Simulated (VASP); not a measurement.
A run of VASP 6.6.1 is set up as follows.

File INCAR:

```
SYSTEM = ZrTi3Ge8
PREC = Accurate
ENCUT = 520
EDIFF = 1E-6
ISMEAR = 0
SIGMA = 0.1
LREAL = .False.
LASPH = .True.
NELM = 100
ALGO = Normal
ISIF = 2
LWAVE = .False.
LCHARG = .True.
GGA = PE
LELF = .True.
LVHAR = .True.
NBANDS = 92
```

Contents of KPOINTS:

```
Automatic mesh
0
Gamma
  4 4 2
  0 0 0
```

Contents of POSCAR:

```
ZrTi3Ge8
1.0
    2.5655701000     -4.3862732000      0.0000000000
    2.5655701000      4.3862732000      0.0000000000
    0.0000000000      0.0000000000      8.9312303000
Zr Ti Ge
1 3 8
Direct
    0.5000000000      0.5000000000      0.0000000000
    0.0000000000      0.5000000000      0.7489520000
    0.5000000000      0.0000000000      0.2510480000
    0.0000000000      0.0000000000      0.5000000000
    0.1632890000      0.3293790000      0.2557530000
    0.6706210000      0.8367110000      0.7442470000
    0.3305740000      0.6694260000      0.5000000000
    0.8337670000      0.1662330000      0.0000000000
    0.6694260000      0.3305740000      0.5000000000
    0.1662330000      0.8337670000      0.0000000000
    0.8367110000      0.6706210000      0.2557530000
    0.3293790000      0.1632890000      0.7442470000
```

Potentials or basis: VASP PAW PBE potentials, release 64 (Zr_sv, Ti_sv, Ge_d).

Launch:

```bash
$ cat potpaw_PBE.64/Zr_sv/POTCAR potpaw_PBE.64/Ti_sv/POTCAR potpaw_PBE.64/Ge_d/POTCAR > POTCAR
$ mpirun -np 1 vasp_std > vasp.out
```

**Question.** What does it give for the largest force?

**Answer.** 0.066 eV/Å.

**Question.** Estimate the band gap on the k mesh.

**Answer.** Zero (bands 80 and 81 overlap by 1.39 eV).

**Question.** Estimate the pressure.

**Answer.** -0.2 GPa.

Forces in eV/Å, atoms in the order of the input:
```
Zr   0.000  0.000  0.000
Ti   0.000  0.000  0.006
Ti   0.000  0.000 -0.006
Ti   0.000  0.000  0.000
Ge  -0.004  0.048 -0.017
Ge   0.004  0.048  0.017
Ge   0.000 -0.066  0.000
Ge   0.000 -0.026  0.000
Ge   0.000  0.066  0.000
Ge   0.000  0.026  0.000
Ge   0.004 -0.048 -0.017
Ge  -0.004 -0.048  0.017
```

The PBE single point behind this (12 atoms in its input) needed 4.2 min on one MPI rank of Intel Xeon 8481C. The host was shared with other jobs.
